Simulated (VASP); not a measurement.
# CdSe (P6_3mc) in VASP: a series of runs

CdSe is run at these levels: PBE, LDA, PBEsol; tasks: single point.

Everything below comes from runs of VASP 6.6.1. Logs are shortened: lines on timing, memory, paths and dates and some standing lists are left out, and cuts for length are marked.

## (1) The cell of the first run

The structure is hexagonal, space group P6_3mc (No. 186). Conventional cell: a = 4.300 Å, b = 4.300 Å, c = 7.020 Å, α = 90.00°, β = 90.00°, γ = 120.00°. Within 3.4 Å of Cd (site symmetry 3m) lie 4 Se at 2.61 to 2.70 Å. Se (site symmetry 3m) has 4 Cd at 2.61 to 2.70 Å within 3.4 Å.

## (2) Single point, PBE

Contents of INCAR:

```
SYSTEM = CdSe
  PREC = Accurate
  ENCUT = 520
  EDIFF = 1E-7
  ISMEAR = -1
  SIGMA = 0.05
  LREAL = .FALSE.
  LASPH = .TRUE.
  NELM = 100
  ALGO = Normal
  ISIF = 2
  LWAVE = .FALSE.
  LCHARG = .FALSE.
  GGA = PE
  NBANDS = 26
```

Contents of KPOINTS:

```
Automatic mesh
0
G
  4 4 2
  0 0 0
```

Contents of POSCAR:

```
CdSe
1.0
    4.3000000000      0.0000000000      0.0000000000
   -2.1500000000      3.7239092363      0.0000000000
    0.0000000000      0.0000000000      7.0200000000
Cd Se
2 2
Direct
    0.6666666667      0.3333333333      0.5000000000
    0.3333333333      0.6666666667      0.0000000000
    0.6666666667      0.3333333333      0.8850000000
    0.3333333333      0.6666666667      0.3850000000
```

Potentials or basis: VASP PAW PBE potentials, release 64 (Cd, Se).

Launch:

```
cat potpaw_PBE.64/Cd/POTCAR potpaw_PBE.64/Se/POTCAR > POTCAR
mpirun -np 1 vasp_std > vasp.out
```

OUTCAR:

```text
SYSTEM = CdSe
   PREC = Accurate
   ENCUT = 520
   EDIFF = 1E-7
   ISMEAR = -1
   LREAL = .FALSE.
   LASPH = .TRUE.
   NELM = 100
   ISIF = 2
   GGA = PE

 ion  position               nearest neighbor table
   1  0.667  0.333  0.500-   4 2.61   4 2.61   4 2.61   3 2.70
   2  0.333  0.667  0.000-   3 2.61   3 2.61   3 2.61   4 2.70
   3  0.667  0.333  0.885-   2 2.61   2 2.61   2 2.61   1 2.70
   4  0.333  0.667  0.385-   1 2.61   1 2.61   1 2.61   2 2.70

  LATTYP: Found a hexagonal cell.
 ALAT       =     4.3000000000
 C/A-ratio  =     1.6325581395

  Lattice vectors:

 A1 = (   4.3000000000,   0.0000000000,   0.0000000000)
 A2 = (  -2.1500000000,   3.7239092363,   0.0000000000)
 A3 = (   0.0000000000,   0.0000000000,   7.0200000000)

Analysis of symmetry for initial positions (statically):
=====================================================================
 Subroutine PRICEL returns:
 Original cell was already a primitive cell.

 Routine SETGRP: Setting up the symmetry group for a
 hexagonal supercell.

 Subroutine GETGRP returns: Found 12 space group operations
 (whereof  6 operations were pure point group operations)
 out of a pool of 24 trial point group operations.

The static configuration has the point symmetry C_3v.
 The point group associated with its full space group is C_6v.

Analysis of symmetry for dynamics (positions and initial velocities):
=====================================================================
 Subroutine PRICEL returns:
 Original cell was already a primitive cell.

 Routine SETGRP: Setting up the symmetry group for a
 hexagonal supercell.

 Subroutine GETGRP returns: Found 12 space group operations
 (whereof  6 operations were pure point group operations)
 out of a pool of 24 trial point group operations.

The dynamic configuration has the point symmetry C_3v.
 The point group associated with its full space group is C_6v.

 Subroutine INISYM returns: Found 12 space group operations
 (whereof  6 operations are pure point group operations),
 and found     1 'primitive' translations

----------------------------------------------------------------------------------------

                                     Primitive cell

  volume of cell :     112.4099

  direct lattice vectors                    reciprocal lattice vectors
     4.300000000  0.000000000  0.000000000     0.232558140  0.134267504  0.000000000
    -2.150000000  3.723909236  0.000000000     0.000000000  0.268535009  0.000000000
     0.000000000  0.000000000  7.020000000     0.000000000  0.000000000  0.142450142

  length of vectors
     4.300000000  4.300000000  7.020000000     0.268535009  0.268535009  0.142450142

  position of ions in fractional coordinates (direct lattice)
     0.666666667  0.333333333  0.500000000
     0.333333333  0.666666667  0.000000000
     0.666666667  0.333333333  0.885000000
     0.333333333  0.666666667  0.385000000

  ion indices of the primitive-cell ions
   primitive index   ion index
                 1           1
                 2           2
                 3           3
                 4           4

----------------------------------------------------------------------------------------

 KPOINTS: Automatic mesh

Automatic generation of k-mesh.
 Grid dimensions read from file:
 generate k-points for:    4    4    2

 Generating k-lattice:

  Cartesian coordinates                     Fractional coordinates (reciprocal lattice)
     0.058139535  0.033566876  0.000000000     0.250000000  0.000000000  0.000000000
     0.000000000  0.067133752  0.000000000     0.000000000  0.250000000  0.000000000
     0.000000000  0.000000000  0.071225071     0.000000000  0.000000000  0.500000000

  Length of vectors
     0.067133752  0.067133752  0.071225071

  Shift w.r.t. Gamma in fractional coordinates (k-lattice)
     0.000000000  0.000000000  0.000000000

 Subroutine IBZKPT returns following result:
 ===========================================

 Found      8 irreducible k-points:

 Following reciprocal coordinates:
            Coordinates               Weight
  0.000000  0.000000  0.000000      1.000000
  0.250000 -0.000000  0.000000      6.000000
  0.500000 -0.000000  0.000000      3.000000
  0.250000  0.250000  0.000000      6.000000
  0.000000  0.000000  0.500000      1.000000
  0.250000 -0.000000  0.500000      6.000000
  0.500000 -0.000000  0.500000      3.000000
  0.250000  0.250000  0.500000      6.000000
   k-points           NKPTS =      8   k-points in BZ     NKDIM =      8   number of bands    NBANDS=     26
   number of dos      NEDOS =    301   number of ions     NIONS =      4
   total plane-waves  NPLWV =  55296
   dimension x,y,z NGX =    32 NGY =   32 NGZ =   54
   dimension x,y,z NGXF=    64 NGYF=   64 NGZF=  108
   ions per type =               2   2
   NGX,Y,Z   is equivalent  to a cutoff of  12.37, 12.37, 12.79 a.u.
   NGXF,Y,Z  is equivalent  to a cutoff of  24.74, 24.74, 25.58 a.u.
 SYSTEM =  CdSe
   PREC   = accura    normal or accurate (medium, high low for compatibility)
   ISTART =      0    job   : 0-new  1-cont  2-samecut
   ICHARG =      2    charge: 1-file 2-atom 10-const
   ISPIN  =      1    spin polarized calculation?
   LNONCOLLINEAR =      F non collinear calculations
   LSORBIT =      F    spin-orbit coupling
   LASPH  =      T    aspherical Exc in radial PAW
   ENCUT  =  520.0 eV  38.22 Ry    6.18 a.u.   8.00  8.00 13.05*2*pi/ulx,y,z
   NELM   =    100;   NELMIN=  2; NELMDL= -5     # of ELM steps
   EDIFF  = 0.1E-06   stopping-criterion for ELM
   LREAL  =      F    real-space projection
   EDIFFG = 0.1E-05   stopping-criterion for IOM
   NSW    =      0    number of steps for IOM
   IBRION =     -1    ionic relax: 0-MD 1-quasi-New 2-CG
   NFREE  =      0    steps in history (QN), initial steepest desc. (CG)
   ISIF   =      2    stress and relaxation
   ISYM   =      2    0-nonsym 1-usesym 2-fastsym
   POTIM  = 0.5000    time-step for ionic-motion
   TEBEG  =    0.0;   TEEND  =   0.0 temperature during run
   PSTRESS=    0.0 pullay stress
   NELECT =      36.0000    total number of electrons
   NUPDOWN=      -1.0000    fix difference up-down
   EMIN   =  10.00;   EMAX   =-10.00  energy-range for DOS
   EFERMI =   0.00;   METHOD = LEGACY
   ISMEAR =    -1;   SIGMA  =   0.05  broadening in eV -4-tet -1-fermi 0-gaus
   EFERMI_NEDOS =   21; number of points for ismear=-14 and -15
   IALGO  =     38    algorithm
   IMIX   =      4    mixing-type and parameters
     AMIX     =   0.40;   BMIX     =  1.00
     AMIX_MAG =   1.60;   BMIX_MAG =  1.00
  volume/ion in A,a.u.               =      28.10       189.64
  Fermi-wavevector in a.u.,A,eV,Ry     =   1.120059  2.116604 17.068937  1.254531
  Thomas-Fermi vector in A             =   2.256702
   LORBIT       =      0    0 simple, 1 ext, 2 COOP (PROOUT), +10 PAW based schemes
   GGA     = PE    functional components
   LHFCALC =     F    Hartree Fock is set to
   AEXX    =    0.0000 exact exchange contribution
   IVDW    =     0    specifies the selected vdW correction
   LEPSILON=     F    determine dielectric tensor
   LRPA    =     F    only Hartree local field effects (RPA)
 non-spin polarized calculation
  energy-cutoff  :      520.00
  volume of cell :      112.41
 maximum number of plane-waves:      3042
 NGX is ok and might be reduce to    32

 number of electron      35.9999998 magnetization

 Free energy of the ion-electron system (eV)
  ---------------------------------------------------
  ext. energy  EPLUGINS =         0.00000000
  ---------------------------------------------------
  free energy    TOTEN  =       -10.85021454 eV

  energy without entropy =      -10.85013451  energy(sigma->0) =      -10.85017453

 E-fermi :   1.3248     XC(G=0):  -8.8753

 val. band max:        0.9511900884   @ k =   0.0000   0.0000   0.0000
 cond. band min:       1.6464708335   @ k =   0.0000   0.0000   0.0000
 fundamental gap:      0.6952807451
 Fermi energy:         1.3247508578

 k-point     1 :       0.0000    0.0000    0.0000
  band No.  band energies     occupation
      1     -11.6406      2.00000
      2     -11.2740      2.00000
      3      -6.9994      2.00000
      4      -6.9994      2.00000
      5      -6.9439      2.00000
      6      -6.9439      2.00000
[... 18 lines left out ...]
     25       7.9331      0.00000
     26       8.6795      0.00000

 k-point     2 :       0.2500   -0.0000    0.0000
  band No.  band energies     occupation
      1     -11.4676      2.00000
      2     -11.1966      2.00000
      3      -6.9338      2.00000
      4      -6.9182      2.00000
      5      -6.8558      2.00000
      6      -6.8374      2.00000
[... 18 lines left out ...]
     25       8.3344      0.00000
     26       8.9798      0.00000

 k-point     3 :       0.5000   -0.0000    0.0000
  band No.  band energies     occupation
      1     -11.2636      2.00000
      2     -11.1466      2.00000
      3      -6.8860      2.00000
      4      -6.8859      2.00000
      5      -6.7697      2.00000
      6      -6.7144      2.00000
[... 18 lines left out ...]
     25       8.8547      0.00000
     26      10.5584      0.00000

 k-point     4 :       0.2500    0.2500    0.0000
  band No.  band energies     occupation
      1     -11.2657      2.00000
      2     -11.1468      2.00000
      3      -6.9086      2.00000
      4      -6.8341      2.00000
      5      -6.7713      2.00000
      6      -6.7688      2.00000
[... 18 lines left out ...]
     25       8.4118      0.00000
     26       9.8280      0.00000

 k-point     5 :       0.0000    0.0000    0.5000
  band No.  band energies     occupation
      1     -11.4561      2.00000
      2     -11.4561      2.00000
      3      -6.9758      2.00000
      4      -6.9758      2.00000
      5      -6.9758      2.00000
      6      -6.9758      2.00000
[... 18 lines left out ...]
     25       7.1951      0.00000
     26       7.1951      0.00000

 k-point     6 :       0.2500   -0.0000    0.5000
  band No.  band energies     occupation
      1     -11.3277      2.00000
      2     -11.3277      2.00000
      3      -6.8962      2.00000
      4      -6.8962      2.00000
      5      -6.8903      2.00000
      6      -6.8903      2.00000
[... 18 lines left out ...]
     25       8.2898      0.00000
     26       8.2898      0.00000

 k-point     7 :       0.5000   -0.0000    0.5000
  band No.  band energies     occupation
      1     -11.1980      2.00000
      2     -11.1980      2.00000
      3      -6.8546      2.00000
      4      -6.8546      2.00000
      5      -6.8244      2.00000
      6      -6.8244      2.00000
[... 18 lines left out ...]
     25       9.0217      0.00000
     26       9.0217      0.00000

 k-point     8 :       0.2500    0.2500    0.5000
  band No.  band energies     occupation
      1     -11.1992      2.00000
      2     -11.1992      2.00000
      3      -6.8432      2.00000
      4      -6.8432      2.00000
      5      -6.8157      2.00000
      6      -6.8157      2.00000
[... 18 lines left out ...]
     25       8.6402      0.00000
     26       8.6402      0.00000

------------------------ aborting loop because EDIFF is reached ----------------------------------------

  FORCE on cell =-STRESS in cart. coord.  units (eV):
  Direction    XX          YY          ZZ          XY          YZ          ZX
  --------------------------------------------------------------------------------------
  -------------------------------------------------------------------------------------
  Total        2.9536371      2.9536371      1.2755309      0.0000000      0.0000000      0.0000000
  in kB       42.0981550     42.0981550     18.1801262      0.0000000      0.0000000      0.0000000
  external PRESSURE =      34.1254788 kB  Pullay stress =       0.0000000 kB

 VOLUME and BASIS-vectors are now :
 -----------------------------------------------------------------------------
  energy-cutoff  :      520.00
  volume of cell :      112.41
      direct lattice vectors                 reciprocal lattice vectors
     4.300000000  0.000000000  0.000000000     0.232558140  0.134267504  0.000000000
    -2.150000000  3.723909236  0.000000000     0.000000000  0.268535009  0.000000000
     0.000000000  0.000000000  7.020000000     0.000000000  0.000000000  0.142450142

 POSITION                                       TOTAL-FORCE (eV/Angst)
 -----------------------------------------------------------------------------------
      2.15000      1.24130      3.51000        -0.000000      0.000000      0.306828
     -0.00000      2.48261      0.00000         0.000000     -0.000000      0.306828
      2.15000      1.24130      6.21270        -0.000000     -0.000000     -0.306828
     -0.00000      2.48261      2.70270         0.000000      0.000000     -0.306828
 -----------------------------------------------------------------------------------
    total drift:                               -0.000000     -0.000000      0.000078

  FREE ENERGIE OF THE ION-ELECTRON SYSTEM (eV)
  ---------------------------------------------------
  free  energy   TOTEN  =       -10.8502145422 eV

  energy  without entropy=      -10.8501345110  energy(sigma->0) =      -10.85017453
```

Run time: 24 s. Hardware: 1 thread of Intel Xeon Platinum 8488C (Sapphire Rapids), shared host; peak memory 0.22 GiB.

What came out:

```
Free energy            : -10.8502 eV
Pressure               : 3.4 GPa
Largest force          : 0.307 eV/Å
Band gap on the k mesh : 0.70 eV
```

Forces in eV/Å, atoms in the order of the input:
```
Cd   0.000  0.000  0.307
Cd   0.000  0.000  0.307
Se   0.000  0.000 -0.307
Se   0.000  0.000 -0.307
```

Levels at points of the mesh, in eV from the valence-band top:
```csv
k point,band 15,band 16,band 17,band 18,band 19,band 20,band 21,band 22
"(0.00, 0.00, 0.00)",-0.72,-0.01,0.00,0.00,0.70,2.11,5.87,5.87
"(0.50, 0.00, 0.00)",-2.57,-1.86,-1.24,-0.83,3.23,3.30,4.80,6.16
"(0.00, 0.00, 0.50)",-0.37,-0.37,-0.37,-0.37,2.33,2.33,5.83,5.83
"(0.50, 0.00, 0.50)",-1.38,-1.38,-1.29,-1.29,2.98,2.98,4.77,4.77
```

Caveat: the k points lie up to 0.45 Å⁻¹ apart; semilocal functionals underestimate gaps, and a narrow one can read as zero.

## (3) Single point, LDA

Contents of INCAR:

```
PREC = Accurate ; ENCUT = 520
EDIFF = 1E-7 ; ISMEAR = -1
SIGMA = 0.05 ; LREAL = False
LASPH = True ; NELM = 60
ALGO = Normal ; ISIF = 2
LWAVE = False ; LCHARG = False
GGA = CA ; NBANDS = 26
```

Contents of KPOINTS:

```
regular mesh
0
Gamma
  7 7 4
```

POSCAR is that of step 2.

Potentials or basis: VASP PAW LDA potentials, release 64 (Cd, Se).

Launch:

```
cat potpaw_LDA.64/Cd/POTCAR potpaw_LDA.64/Se/POTCAR > POTCAR
mpirun -np 1 vasp_std > vasp.out
```

OUTCAR:

```text
PREC = Accurate
   ENCUT = 520
   EDIFF = 1E-7
   ISMEAR = -1
   LREAL = False
   LASPH = True
   NELM = 60
   ISIF = 2
   GGA = CA

 ion  position               nearest neighbor table
   1  0.667  0.333  0.500-   4 2.61   4 2.61   4 2.61   3 2.70
   2  0.333  0.667  0.000-   3 2.61   3 2.61   3 2.61   4 2.70
   3  0.667  0.333  0.885-   2 2.61   2 2.61   2 2.61   1 2.70
   4  0.333  0.667  0.385-   1 2.61   1 2.61   1 2.61   2 2.70

  LATTYP: Found a hexagonal cell.
 ALAT       =     4.3000000000
 C/A-ratio  =     1.6325581395

  Lattice vectors:

 A1 = (   4.3000000000,   0.0000000000,   0.0000000000)
 A2 = (  -2.1500000000,   3.7239092363,   0.0000000000)
 A3 = (   0.0000000000,   0.0000000000,   7.0200000000)

Analysis of symmetry for initial positions (statically):
=====================================================================
 Subroutine PRICEL returns:
 Original cell was already a primitive cell.

 Routine SETGRP: Setting up the symmetry group for a
 hexagonal supercell.

[... 167 lines left out ...]
  free energy    TOTEN  =       -13.48522348 eV

  energy without entropy =      -13.48510568  energy(sigma->0) =      -13.48516458

 E-fermi :   1.0684     XC(G=0):  -9.2872

 val. band max:        0.8049045182   @ k =   0.0000   0.0000   0.0000
 cond. band min:       1.2650419875   @ k =   0.0000   0.0000   0.0000
 fundamental gap:      0.4601374693
 Fermi energy:         1.0684153315

 k-point     1 :       0.0000    0.0000    0.0000
  band No.  band energies     occupation
      1     -11.8402      2.00000
      2     -11.4672      2.00000
      3      -7.1475      2.00000
      4      -7.1475      2.00000
      5      -7.0921      2.00000
      6      -7.0921      2.00000
[... 685 lines left out ...]
     25       8.7179      0.00000
     26       8.7179      0.00000

------------------------ aborting loop because EDIFF is reached ----------------------------------------

  FORCE on cell =-STRESS in cart. coord.  units (eV):
  Direction    XX          YY          ZZ          XY          YZ          ZX
  --------------------------------------------------------------------------------------
  -------------------------------------------------------------------------------------
  Total       -0.5692749     -0.5692749     -1.7584157      0.0000000      0.0000000      0.0000000
  in kB       -8.1138681     -8.1138681    -25.0626789      0.0000000      0.0000000      0.0000000
  external PRESSURE =     -13.7634717 kB  Pullay stress =       0.0000000 kB

 VOLUME and BASIS-vectors are now :
 -----------------------------------------------------------------------------
  energy-cutoff  :      520.00
  volume of cell :      112.41
      direct lattice vectors                 reciprocal lattice vectors
     4.300000000  0.000000000  0.000000000     0.232558140  0.134267504  0.000000000
    -2.150000000  3.723909236  0.000000000     0.000000000  0.268535009  0.000000000
     0.000000000  0.000000000  7.020000000     0.000000000  0.000000000  0.142450142

 POSITION                                       TOTAL-FORCE (eV/Angst)
 -----------------------------------------------------------------------------------
      2.15000      1.24130      3.51000         0.000000      0.000000      0.265585
     -0.00000      2.48261      0.00000        -0.000000      0.000000      0.265585
      2.15000      1.24130      6.21270         0.000000     -0.000000     -0.265585
     -0.00000      2.48261      2.70270        -0.000000      0.000000     -0.265585
 -----------------------------------------------------------------------------------
    total drift:                               -0.000000      0.000000      0.000211

  FREE ENERGIE OF THE ION-ELECTRON SYSTEM (eV)
  ---------------------------------------------------
  free  energy   TOTEN  =       -13.4852234826 eV

  energy  without entropy=      -13.4851056777  energy(sigma->0) =      -13.48516458
```

Run time: 53 s. Hardware: 1 thread of Intel Xeon Platinum 8488C (Sapphire Rapids), shared host; peak memory 0.21 GiB.

What came out:

* Free energy: -13.4852 eV
* Pressure: -1.4 GPa
* Largest force: 0.266 eV/Å
* Band gap on the k mesh: 0.46 eV

Forces on the atoms (eV/Å):
```
Cd   0.000  0.000  0.266
Cd   0.000  0.000  0.266
Se   0.000  0.000 -0.266
Se   0.000  0.000 -0.266
```

Stress tensor (GPa, compression positive):
```
-0.81  0.00  0.00
 0.00 -0.81  0.00
 0.00  0.00 -2.51
```

Levels at points of the mesh, in eV from the valence-band top:
```csv
k point,band 16,band 17,band 18,band 19,band 20,band 21
"(0.00, 0.00, 0.00)",-0.01,0.00,0.00,0.46,1.92,5.73
"(0.00, 0.00, 0.50)",-0.38,-0.38,-0.38,2.15,2.15,5.65
```

Caveat: semilocal functionals underestimate gaps, and a narrow one can read as zero. LDA gaps usually lie below the measured ones, often by a third to a half.

(Part 1 of 2 ends here.)
